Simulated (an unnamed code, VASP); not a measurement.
TiH2 in VASP and in the unnamed code

```xyz
3
Lattice="-1.5766 1.5766 2.0511 1.5766 -1.5766 2.0511 1.5766 1.5766 -2.0511" Properties=species:S:1:pos:R:3 pbc="T T T"
Ti    0.0000    0.0000    0.0000
H     0.0000    1.5766    1.0255
H     1.5766    0.0000    1.0255
```

Alike in both runs: task relaxation of cell and atoms; functional LDA; k mesh 18 × 18 × 18; occupations fermi-dirac, width 0.15 eV; no spin polarisation.

```csv
,VASP,unnamed code
version,VASP 6.6.1,unnamed code
potentials or method,"VASP PAW LDA potentials, release 64 (Ti_sv, H), cutoff 600 eV","scalar-relativistic, plane waves, PAW"
valence electrons in the cell,14,14
```

The unnamed code gave:

```
gap on the k mesh at the Fermi level, each at its own relaxed structure (eV) : none
relaxed volume (Å³/atom)                                                     : 6.84
relaxed cell length with the largest relative difference (Å)                 : 3.073
```

Problem. Which values does VASP return?

Solution. gap on the k mesh at the Fermi level, each at its own relaxed structure (eV): none; relaxed volume (Å³/atom): 6.85; relaxed cell length with the largest relative difference (Å): 3.075.

LDA's correlation is that of Perdew and Zunger in VASP and of Perdew and Wang (1992) in the unnamed code. A gap of «none» marks a metal or a gap that the smearing closes.

How long it took:

- unnamed code: 74 s of wall time on 1 thread (processor not recorded), started by `dft run input.yaml --threads 1 --pin off --max-ram 2560MiB --backend cpu --events-out ev --progress --plain --runs-dir out`.

Each time is that of a single run on a shared host, so it is rough. The unnamed code's time covers its whole relaxation, of 12 steps. The unnamed code was a development build. These times show the scale of the cost.
